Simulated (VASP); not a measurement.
# As in VASP: a series of runs

Runs on As. Level: PBE+D3(BJ). Tasks: single point.

Everything below comes from runs of VASP 6.6.1. Logs are shortened: lines on timing, memory, paths and dates and some standing lists are left out, and cuts for length are marked.

## (1) The cell of the first run

The cell holds a slab with vacuum, 4 atoms: a = 3.572 Å, b = 3.572 Å, c = 20.295 Å, α = 90.00°, β = 90.00°, γ = 120.00°.

## (2) Single point, PBE+D3(BJ) (layers slid over each other, then relaxed in part)

Contents of INCAR:

```
  PREC = Accurate
  ENCUT = 520
  EDIFF = 1E-6
  ISMEAR = 0
  SIGMA = 0.05
  LREAL = False
  LASPH = True
  NELM = 60
  ALGO = Normal
  ISIF = 2
  LWAVE = False
  LCHARG = False
  LDIPOL = True
  IDIPOL = 3
  DIPOL = 0.5 0.5 0.359
  GGA = PE
  IVDW = 12
  NBANDS = 18
```

Contents of KPOINTS:

```
regular mesh
0
Gamma
  9 9 1
```

Contents of POSCAR:

```
As
1.0
    3.5716242768      0.0000000000      0.0000000000
   -1.7858121384      3.0931173565      0.0000000000
    0.0000000000      0.0000000000     20.2951239260
As
4
Direct
    0.3333333333      0.6666666667      0.2217281361
    0.6666666667      0.3333333333      0.2903394402
    1.0000000000      1.0000000000      0.4281250942
    0.6666666667      1.3333333333      0.4969629217
```

Potentials or basis: VASP PAW PBE potentials, release 64 (As).

The run is started by

```
cat potpaw_PBE.64/As/POTCAR > POTCAR
mpirun -np 1 vasp_std > vasp.out
```

OUTCAR:

```text
PREC = Accurate
   ENCUT = 520
   EDIFF = 1E-6
   ISMEAR = 0
   LREAL = False
   LASPH = True
   NELM = 60
   ISIF = 2
   GGA = PE
   IVDW = 12
 IVDW          = 12

 ion  position               nearest neighbor table
   1  0.333  0.667  0.222-   2 2.49   2 2.49   2 2.49
   2  0.667  0.333  0.290-   1 2.49   1 2.49   1 2.49
   3  0.000  0.000  0.428-   4 2.49   4 2.49   4 2.49
   4  0.667  0.333  0.497-   3 2.49   3 2.49   3 2.49

  LATTYP: Found a hexagonal cell.
 ALAT       =     3.5716242768
 C/A-ratio  =     5.6823233221

  Lattice vectors:

 A1 = (   3.5716242768,   0.0000000000,   0.0000000000)
 A2 = (  -1.7858121384,   3.0931173565,   0.0000000000)
 A3 = (   0.0000000000,   0.0000000000,  20.2951239260)

Analysis of symmetry for initial positions (statically):
=====================================================================
 Subroutine PRICEL returns:
 Original cell was already a primitive cell.

 Routine SETGRP: Setting up the symmetry group for a
 hexagonal supercell.

 Subroutine GETGRP returns: Found  6 space group operations
 (whereof  6 operations were pure point group operations)
 out of a pool of 24 trial point group operations.

The static configuration has the point symmetry C_3v.

Analysis of symmetry for dynamics (positions and initial velocities):
=====================================================================
 Subroutine PRICEL returns:
 Original cell was already a primitive cell.

 Routine SETGRP: Setting up the symmetry group for a
 hexagonal supercell.

 Subroutine GETGRP returns: Found  6 space group operations
 (whereof  6 operations were pure point group operations)
 out of a pool of 24 trial point group operations.

The dynamic configuration has the point symmetry C_3v.

 Subroutine INISYM returns: Found  6 space group operations
 (whereof  6 operations are pure point group operations),
 and found     1 'primitive' translations

----------------------------------------------------------------------------------------

                                     Primitive cell

  volume of cell :     224.2094

  direct lattice vectors                    reciprocal lattice vectors
     3.571624277  0.000000000  0.000000000     0.279984658  0.161649217  0.000000000
    -1.785812138  3.093117357  0.000000000     0.000000000  0.323298435  0.000000000
     0.000000000  0.000000000 20.295123926     0.000000000  0.000000000  0.049272919

  length of vectors
     3.571624277  3.571624277 20.295123926     0.323298435  0.323298435  0.049272919

  position of ions in fractional coordinates (direct lattice)
     0.333333333  0.666666667  0.221728136
     0.666666667  0.333333333  0.290339440
     0.000000000  0.000000000  0.428125094
     0.666666667  0.333333333  0.496962922

  ion indices of the primitive-cell ions
   primitive index   ion index
                 1           1
                 2           2
                 3           3
                 4           4

----------------------------------------------------------------------------------------

 KPOINTS: regular mesh

Automatic generation of k-mesh.
 Grid dimensions read from file:
 generate k-points for:    9    9    1

 Generating k-lattice:

  Cartesian coordinates                     Fractional coordinates (reciprocal lattice)
     0.031109406  0.017961024  0.000000000     0.111111111  0.000000000  0.000000000
     0.000000000  0.035922048  0.000000000     0.000000000  0.111111111  0.000000000
     0.000000000  0.000000000  0.049272919     0.000000000  0.000000000  1.000000000

  Length of vectors
     0.035922048  0.035922048  0.049272919

  Shift w.r.t. Gamma in fractional coordinates (k-lattice)
     0.000000000  0.000000000  0.000000000

 Subroutine IBZKPT returns following result:
 ===========================================

 Found     12 irreducible k-points:

 Following reciprocal coordinates:
            Coordinates               Weight
  0.000000  0.000000  0.000000      1.000000
  0.111111  0.000000  0.000000      6.000000
  0.222222 -0.000000  0.000000      6.000000
  0.333333  0.000000  0.000000      6.000000
  0.444444 -0.000000  0.000000      6.000000
  0.111111  0.111111  0.000000      6.000000
  0.222222  0.111111  0.000000     12.000000
  0.333333  0.111111  0.000000     12.000000
  0.444444  0.111111  0.000000      6.000000
  0.222222  0.222222  0.000000      6.000000
  0.333333  0.222222  0.000000     12.000000
  0.333333  0.333333  0.000000      2.000000
   k-points           NKPTS =     12   k-points in BZ     NKDIM =     12   number of bands    NBANDS=     18
   number of dos      NEDOS =    301   number of ions     NIONS =      4
   total plane-waves  NPLWV = 125440
   dimension x,y,z NGX =    28 NGY =   28 NGZ =  160
   dimension x,y,z NGXF=    56 NGYF=   56 NGZF=  320
   ions per type =               4
   NGX,Y,Z   is equivalent  to a cutoff of  13.03, 13.03, 13.11 a.u.
   NGXF,Y,Z  is equivalent  to a cutoff of  26.07, 26.07, 26.21 a.u.
 SYSTEM =  unknown system
   PREC   = accura    normal or accurate (medium, high low for compatibility)
   ISTART =      0    job   : 0-new  1-cont  2-samecut
   ICHARG =      2    charge: 1-file 2-atom 10-const
   ISPIN  =      1    spin polarized calculation?
   LNONCOLLINEAR =      F non collinear calculations
   LSORBIT =      F    spin-orbit coupling
   LASPH  =      T    aspherical Exc in radial PAW
   ENCUT  =  520.0 eV  38.22 Ry    6.18 a.u.   6.64  6.64 37.74*2*pi/ulx,y,z
   NELM   =     60;   NELMIN=  2; NELMDL= -5     # of ELM steps
   EDIFF  = 0.1E-05   stopping-criterion for ELM
   LREAL  =      F    real-space projection
   EDIFFG = 0.1E-04   stopping-criterion for IOM
   NSW    =      0    number of steps for IOM
   IBRION =     -1    ionic relax: 0-MD 1-quasi-New 2-CG
   NFREE  =      0    steps in history (QN), initial steepest desc. (CG)
   ISIF   =      2    stress and relaxation
   ISYM   =      2    0-nonsym 1-usesym 2-fastsym
   POTIM  = 0.5000    time-step for ionic-motion
   TEBEG  =    0.0;   TEEND  =   0.0 temperature during run
   PSTRESS=    0.0 pullay stress
   NELECT =      20.0000    total number of electrons
   NUPDOWN=      -1.0000    fix difference up-down
   EMIN   =  10.00;   EMAX   =-10.00  energy-range for DOS
   EFERMI =   0.00;   METHOD = LEGACY
   ISMEAR =     0;   SIGMA  =   0.05  broadening in eV -4-tet -1-fermi 0-gaus
   EFERMI_NEDOS =   21; number of points for ismear=-14 and -15
   IALGO  =     38    algorithm
   IMIX   =      4    mixing-type and parameters
     AMIX     =   0.40;   BMIX     =  1.00
     AMIX_MAG =   1.60;   BMIX_MAG =  1.00
  volume/ion in A,a.u.               =      56.05       378.26
  Fermi-wavevector in a.u.,A,eV,Ry     =   0.731476  1.382290  7.279898  0.535057
  Thomas-Fermi vector in A             =   1.823703
   LORBIT       =      0    0 simple, 1 ext, 2 COOP (PROOUT), +10 PAW based schemes
   GGA     = PE    functional components
   LHFCALC =     F    Hartree Fock is set to
   AEXX    =    0.0000 exact exchange contribution
   IVDW    =    12    specifies the selected vdW correction
   LEPSILON=     F    determine dielectric tensor
   LRPA    =     F    only Hartree local field effects (RPA)
 non-spin polarized calculation
 Gauss-broadening in eV      SIGMA  =   0.05
  energy-cutoff  :      520.00
  volume of cell :      224.21
 maximum number of plane-waves:      6099
 NGX is ok and might be reduce to    28

 number of electron      20.0000002 magnetization

 dipolmoment           0.000000      0.000000     -0.008324 electrons x Angstroem

 Free energy of the ion-electron system (eV)
  ---------------------------------------------------
  ext. energy  EPLUGINS =         0.00000000
  ---------------------------------------------------
  free energy    TOTEN  =       -18.59389748 eV

  energy without entropy =      -18.59389748  energy(sigma->0) =      -18.59389748

 E-fermi :  -0.6638     XC(G=0):  -4.5680

 val. band max:       -0.8889510753   @ k =   0.1111   0.0000   0.0000
 cond. band min:      -0.3537547289   @ k =   0.3333   0.0000   0.0000
 fundamental gap:      0.5351963464
 Fermi energy:        -0.6638271295

 k-point     1 :       0.0000    0.0000    0.0000
  band No.  band energies     occupation
      1     -15.3895      2.00000
      2     -15.1195      2.00000
      3      -9.5040      2.00000
      4      -8.2772      2.00000
      5      -3.0235      2.00000
      6      -1.6544      2.00000
[... 10 lines left out ...]
     17       3.2734      0.00000
     18       3.5093      0.00000

 k-point     2 :       0.1111    0.0000    0.0000
  band No.  band energies     occupation
      1     -15.2208      2.00000
      2     -14.9521      2.00000
      3      -9.4324      2.00000
      4      -8.2945      2.00000
      5      -3.2607      2.00000
      6      -2.9563      2.00000
[... 10 lines left out ...]
     17       3.4926      0.00000
     18       3.7305      0.00000

 k-point     3 :       0.2222   -0.0000    0.0000
  band No.  band energies     occupation
      1     -14.7232      2.00000
      2     -14.4595      2.00000
      3      -9.3420      2.00000
      4      -8.5457      2.00000
      5      -4.9180      2.00000
      6      -4.4094      2.00000
[... 10 lines left out ...]
     17       4.0548      0.00000
     18       4.2850      0.00000

 k-point     4 :       0.3333    0.0000    0.0000
  band No.  band energies     occupation
      1     -13.9362      2.00000
      2     -13.6863      2.00000
      3      -9.7087      2.00000
      4      -9.4075      2.00000
      5      -5.8475      2.00000
      6      -4.9491      2.00000
[... 10 lines left out ...]
     17       4.7222      0.00000
     18       4.8812      0.00000

 k-point     5 :       0.4444   -0.0000    0.0000
  band No.  band energies     occupation
      1     -13.0412      2.00000
      2     -12.8399      2.00000
      3     -10.6496      2.00000
      4     -10.4654      2.00000
      5      -5.6502      2.00000
      6      -4.9726      2.00000
[... 10 lines left out ...]
     17       4.9198      0.00000
     18       5.2843      0.00000

 k-point     6 :       0.1111    0.1111    0.0000
  band No.  band energies     occupation
      1     -14.8872      2.00000
      2     -14.6216      2.00000
      3      -9.3459      2.00000
      4      -8.4232      2.00000
      5      -4.3859      2.00000
      6      -3.9658      2.00000
[... 10 lines left out ...]
     17       3.8824      0.00000
     18       4.0936      0.00000

 k-point     7 :       0.2222    0.1111    0.0000
  band No.  band energies     occupation
      1     -14.2400      2.00000
      2     -13.9829      2.00000
      3      -9.4587      2.00000
      4      -8.9952      2.00000
      5      -5.5011      2.00000
      6      -4.7089      2.00000
[... 10 lines left out ...]
     17       4.5293      0.00000
     18       4.7000      0.00000

 k-point     8 :       0.3333    0.1111    0.0000
  band No.  band energies     occupation
      1     -13.3545      2.00000
      2     -13.1223      2.00000
      3     -10.2096      2.00000
      4     -10.0330      2.00000
      5      -5.7384      2.00000
      6      -5.0156      2.00000
[... 10 lines left out ...]
     17       5.1159      0.00000
     18       5.4663      0.00000

 k-point     9 :       0.4444    0.1111    0.0000
  band No.  band energies     occupation
      1     -12.6990      2.00000
      2     -12.5329      2.00000
      3     -10.9049      2.00000
      4     -10.7486      2.00000
      5      -5.4762      2.00000
      6      -5.2359      2.00000
[... 10 lines left out ...]
     17       5.2288      0.00000
     18       5.4213      0.00000

 k-point    10 :       0.2222    0.2222    0.0000
  band No.  band energies     occupation
      1     -13.4730      2.00000
      2     -13.2318      2.00000
      3      -9.9783      2.00000
      4      -9.8135      2.00000
      5      -5.5132      2.00000
      6      -5.0986      2.00000
[... 10 lines left out ...]
     17       5.3415      0.00000
     18       5.4465      0.00000

 k-point    11 :       0.3333    0.2222    0.0000
  band No.  band energies     occupation
      1     -12.5606      2.00000
      2     -12.3636      2.00000
      3     -10.8718      2.00000
      4     -10.7454      2.00000
      5      -5.7884      2.00000
      6      -5.6880      2.00000
[... 10 lines left out ...]
     17       5.7840      0.00000
     18       6.0854      0.00000

 k-point    12 :       0.3333    0.3333    0.0000
  band No.  band energies     occupation
      1     -11.6979      2.00000
      2     -11.6878      2.00000
      3     -11.5186      2.00000
      4     -11.5156      2.00000
      5      -6.1577      2.00000
      6      -6.1070      2.00000
[... 10 lines left out ...]
     17       6.7026      0.00000
     18       7.2378      0.00000

------------------------ aborting loop because EDIFF is reached ----------------------------------------

 vacuum level on the upper side and lower side of the slab       (xc-potential included)        -0.188        -0.056

 Edisp (eV)   -1.16967

 E8    (eV) :    -0.5129

  FORCE on cell =-STRESS in cart. coord.  units (eV):
  Direction    XX          YY          ZZ          XY          YZ          ZX
  --------------------------------------------------------------------------------------
  -------------------------------------------------------------------------------------
  Total       0.78002     0.78002     0.22929     0.00000     0.00000    -0.00000
  in kB       5.57394     5.57394     1.63849     0.00000     0.00000    -0.00000
  external pressure =        4.26 kB  Pullay stress =        0.00 kB

 VOLUME and BASIS-vectors are now :
 -----------------------------------------------------------------------------
  energy-cutoff  :      520.00
  volume of cell :      224.21
      direct lattice vectors                 reciprocal lattice vectors
     3.571624277  0.000000000  0.000000000     0.279984658  0.161649217  0.000000000
    -1.785812138  3.093117357  0.000000000     0.000000000  0.323298435  0.000000000
     0.000000000  0.000000000 20.295123926     0.000000000  0.000000000  0.049272919

 POSITION                                       TOTAL-FORCE (eV/Angst)
 -----------------------------------------------------------------------------------
     -0.00000      2.06208      4.50000        -0.000000      0.000000     -0.089545
      1.78581      1.03104      5.89247         0.000000     -0.000000      0.091868
      0.00000      0.00000      8.68885        -0.000000      0.000000     -0.090675
      1.78581      1.03104     10.08592        -0.000000     -0.000000      0.088352
 -----------------------------------------------------------------------------------
    total drift:                               -0.000000      0.000000      0.000064

  FREE ENERGIE OF THE ION-ELECTRON SYSTEM (eV)
  ---------------------------------------------------
  free  energy   TOTEN  =       -19.7635723902 eV

  energy  without entropy=      -19.7635723902  energy(sigma->0) =      -19.76357239

 vacuum level on the upper side and lower side of the slab         3.611         3.749
```

It took 3.1 min on 1 thread of Intel Xeon 8259CL, shared host; peak memory 0.35 GiB.

Results:

```
Free energy                : -19.7636 eV
Largest force              : 0.092 eV/Å
Dispersion energy per atom : -0.292 eV
```

Forces on the atoms (eV/Å):
```
As   0.000  0.000 -0.090
As   0.000  0.000  0.092
As   0.000  0.000 -0.091
As   0.000  0.000  0.088
```

Caveat: the cell differs from its parent crystal (layers slid over each other, then relaxed in part).

## (3) Single point, PBE+D3(BJ)

Contents of INCAR:

```
SYSTEM = As
  PREC = Accurate
  ENCUT = 520
  EDIFF = 1E-6
  ISMEAR = 0
  SIGMA = 0.05
  LREAL = .False.
  LASPH = .True.
  NELM = 60
  ALGO = Normal
  ISIF = 2
  LWAVE = .False.
  LCHARG = .True.
  LDIPOL = .True.
  IDIPOL = 3
  DIPOL = 0.5 0.5 0.359
  GGA = PE
  IVDW = 12
  LELF = .True.
  LVHAR = .True.
  LVACPOTAV = .True.
  NBANDS = 18
```

Contents of KPOINTS:

```
regular mesh
0
Gamma
  9 9 1
  0 0 0
```

Contents of POSCAR:

```
As
1.0
    3.5716242768      0.0000000000      0.0000000000
   -1.7858121384      3.0931173565      0.0000000000
    0.0000000000      0.0000000000     20.2951239260
As
4
Direct
    0.3333333333      0.6666666667      0.2217281361
    0.6666666667      0.3333333333      0.2903394030
    1.0000000000      1.0000000000      0.4281261386
    0.6666666667      1.3333333333      0.4969638935
```

Potentials or basis: VASP PAW PBE potentials, release 64 (As).

The run is started by

```
cat potpaw_PBE.64/As/POTCAR > POTCAR
mpirun -np 1 vasp_std > vasp.out
```

It took 3.1 min on 1 thread of Intel Xeon 8259CL, shared host; peak memory 0.35 GiB.

The run converged. Its results:

```yaml
Free_energy: -19.7636 eV
Largest_force: 0.092 eV/Å
Dispersion_energy_per_atom: -0.292 eV
```

Forces on the atoms (eV/Å):
```
As   0.000  0.000 -0.090
As   0.000  0.000  0.092
As   0.000  0.000 -0.091
As   0.000  0.000  0.088
```

Levels at points of the mesh, in eV from the Fermi level:
```
           k point  band 7  band 8  band 9  band 10  band 11  band 12  band 13  band 14
(0.00, 0.00, 0.00)   -0.99   -0.82   -0.82    -0.44     1.05     1.98     2.47     2.47
```
